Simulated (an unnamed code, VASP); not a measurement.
**N: VASP beside the unnamed code**

```
N
1.0
     3.62900    0.00000    0.00000
    -1.81450    3.14281    0.00000
     0.00000    0.00000    5.89000
N
2
Direct
  0.36515 0.73030 0.25000
  0.66667 0.33333 0.75000
```

Alike in both runs: task single point; functional r2SCAN; k mesh 6 × 6 × 4; occupations gaussian, width 0.05 eV; collinear spin.

|  | VASP | unnamed code |
| --- | --- | --- |
| version | VASP 6.6.1 | unnamed code |
| potentials or method | VASP PAW PBE potentials, release 64 (N) | scalar-relativistic, plane waves, PAW |
| plane-wave cutoff (eV) | 520 | 500 |
| valence electrons in the cell | 10 | 10 |

```tsv
	VASP	unnamed code	unnamed code less VASP
gap on the k mesh at the Fermi level (eV)	3.92	3.91	-0.004
least direct gap on the mesh (eV)	3.92	3.91	-0.004
pressure (GPa)	0.2	0.3	+0.15
rms of the force components (eV/Å)	0.007	0.006	-0.0002
net moment per atom (μB)	3.00	3.00	0.000
size of the moment on the site where the two differ most (μB)	1.99	2.89	+0.900
```

VASP's potentials were made for PBE, not for r2SCAN. Site moments also hang on the region over which each program counts them. Atom by atom the forces differ by 0.000 eV/Å (rms over components). The unnamed code's warnings: stability check not made.

Run times:

|  | VASP | unnamed code |
| --- | --- | --- |
| wall time | not given | 21 s |
| run on | 1 core | 1 thread |
| processor | AMD EPYC 7R13 | Arm Neoverse V1 |
| launch command | `mpirun -np 1 vasp_std > vasp.out` | `dft run input.yaml --threads 1 --pin off --max-ram 2560MiB --backend cpu --events-out ev --progress --plain --runs-dir out` |

Each time is that of a single run on a host shared with other jobs, which can slow it. A run may also have computed things that aren't shown. The unnamed code was a development build. These times show the scale of the cost.
